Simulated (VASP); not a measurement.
Runs of VASP 6.6.1 on TaC (rocksalt type). The structure is that of space group Fm-3m (No. 225), or close to it. The cells are those of the table. 

| cell | gap on the mesh (eV) | pressure (GPa) |
| --- | --- | --- |
| a = 2.761 Å, angles 60.0°, 2 atoms | none | 298.4 |
| a = 2.648 Å, angles 60.0°, 2 atoms | none | (a) |
| a = 2.962 Å, angles 60.0°, 2 atoms | none | 88.0 |
| a = 2.865 Å, angles 60.0°, 2 atoms | none | 169.6 |

Alike in all rows: task single point; level PBEsol; potentials or basis VASP PAW PBE potentials, release 64 (Ta_pv, C); no spin polarisation; k mesh 17 × 17 × 17; cutoff (eV) 600; smearing fermi-dirac 0.05 eV.

**Question.** Estimate the missing entries.

**Answer.** (a) 507.7.

Caveats: the cell stands under pressure; the PAW data sets were made with another functional, which shifts forces and pressure a little; spin-orbit coupling is left out, which moves the levels of the heavy elements; an odd number of electrons without spin polarisation forces a metal; a magnetic or distorted state may lie lower.

A k mesh can miss the band edges, and the runs leave out spin-orbit coupling on Ta.

A gap of «none» marks levels without a gap at the run's occupations.

Run times: 4 timed runs behind this (PBEsol single point; inputs of 2 atoms) took 24 to 43 s of wall time each, on one MPI rank of AMD EPYC 9R45 (Zen 5). Launch command: `mpirun -np 1 vasp_std > vasp.out`. The hosts were shared with other jobs.
